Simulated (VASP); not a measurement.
Here is a VASP 6.6.1 calculation.

File INCAR:

```
PREC = Accurate ; ENCUT = 500
EDIFF = 1E-6 ; ISMEAR = -1
SIGMA = 0.08 ; LREAL = F
LASPH = T ; NELM = 120
ALGO = Normal ; ISIF = 2
LWAVE = F ; LCHARG = T
GGA = PS ; LELF = T
LVHAR = T ; NBANDS = 14
GGA_COMPAT = F
```

File KPOINTS:

```
regular mesh
0
Gamma
  14 14 14
```

POSCAR

```
Bi
1.0
    0.0000000000      2.3734767226      2.3734767226
    2.3734767226      0.0000000000      2.3734767226
    2.3734767226      2.3734767226      0.0000000000
Bi
1
Direct
    0.0000000000      0.0000000000      0.0000000000
```

Potentials or basis: VASP PAW PBE potentials, release 64 (Bi_d).

The run is started by

```sh
$ cat potpaw_PBE.64/Bi_d/POTCAR > POTCAR
$ mpirun -np 1 vasp_std > vasp.out
```

**Question.** What does it give for the pressure?

**Answer.** 9.5 GPa.

**Question.** Predict the band gap on the k mesh.

**Answer.** Zero (an odd number of electrons rules out a gap without spin polarisation).

Caveat: the cell stands under pressure; the PAW data sets were made with another functional, which shifts forces and pressure a little; spin-orbit coupling is left out, which moves the levels of the heavy elements.

Run time: the PBEsol single point behind this took 24 s (wall time) on one MPI rank of Intel Xeon 8481C. The host was shared with other jobs.
